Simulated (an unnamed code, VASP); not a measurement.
## One calculation of AgI, two programs

Contents of INCAR:

```
PREC     = Accurate       # precision mode
ENCUT    = 500            # plane-wave cutoff, eV
EDIFF    = 1E-6           # SCF threshold, eV
ISMEAR   = 0              # smearing method
SIGMA    = 0.01           # smearing width, eV
LREAL    = False          # projectors in reciprocal space
LASPH    = True           # aspherical terms in the spheres
NELM     = 200            # most SCF steps
ALGO     = Normal         # electronic algorithm
ISIF     = 2              # what is computed and relaxed
LWAVE    = False          # write WAVECAR
LCHARG   = False          # write CHGCAR
MAGMOM   = 0 0 0 0 0 0    # initial moments
LORBIT   = 11             # projections on sites
LSORBIT  = True           # spin-orbit coupling
GGA_COMPAT= False        
LORBMOM  = True         
LMAXMIX  = 4              # l up to which the mixer works
GGA      = PE             # functional
NBANDS   = 30             # bands
```

The input KPOINTS:

```
regular mesh
0
Gamma
  6 6 6
```

Contents of POSCAR:

```
AgI
1.0
    0.0000000000      3.2885749257      3.2885749257
    3.2885749257      0.0000000000      3.2885749257
    3.2885749257      3.2885749257      0.0000000000
Ag I
1 1
Direct
    0.0000000000      0.0000000000      0.0000000000
    0.2500000000      0.2500000000      0.2500000000
```

Input for the unnamed code:

```yaml
crystal:
  lattice:
    - [0.0, 3.2885749257, 3.2885749257]
    - [3.2885749257, 0.0, 3.2885749257]
    - [3.2885749257, 3.2885749257, 0.0]
  atoms:
    - { symbol: Ag, position: [0.0, 0.0, 0.0] }
    - { symbol: I, position: [0.25, 0.25, 0.25] }
kpoints:
  mp_grid: { grid: [6, 6, 6] }
  band_path:
    path:
      - [0.0, 0.0, 0.0]
      - [-0.5, -0.5, 0.0]
      - [-0.375, -0.375, 0.25]
      - [-0.375, 0.0, 0.375]
      - [0.0, 0.0, 0.5]
      - [-0.5, -0.25, 0.25]
    npoints: 1
hamiltonian:
  xc: pbe
scf:
  occupations: { method: fixed }
  n_extra_bands: 8
magnetization:
  noncollinear: true
  spin_orbit: true
output:
  forces: true
  stress: true
  eigenvalues: true
```

Alike in both runs: task single point; functional PBE; k mesh 6 × 6 × 6; non-collinear spin, spin-orbit coupling.

|  | VASP | unnamed code |
| --- | --- | --- |
| version | VASP 6.6.1 | unnamed code |
| potentials or method | VASP PAW PBE potentials, release 64 (Ag, I) | plane waves, PAW |
| plane-wave cutoff (eV) | 500 | 420 |
| occupations | gaussian, width 0.01 eV | fixed |
| valence electrons in the cell | 18 | 36 |

|  | VASP | unnamed code | unnamed code less VASP |
| --- | --- | --- | --- |
| pressure (GPa) | 0.6 | 0.7 | +0.04 |
| net moment per atom (μB) | 0.00 | 0.00 | 0.000 |

VASP's potentials hold 18 valence electrons a cell and the unnamed code's 36, so a difference there can come from the potentials and not from the codes.

Run times:

- unnamed code: 11 s of wall time on 2 threads of an Arm Neoverse V1, started by `dft run input.yaml --threads 2 --pin off --max-ram 2211MiB --backend cpu --events-out ev --progress --plain --runs-dir out`.

Each run was timed once on a shared host, so it is rough. A run may also have computed things that aren't shown. The unnamed code was a development build.
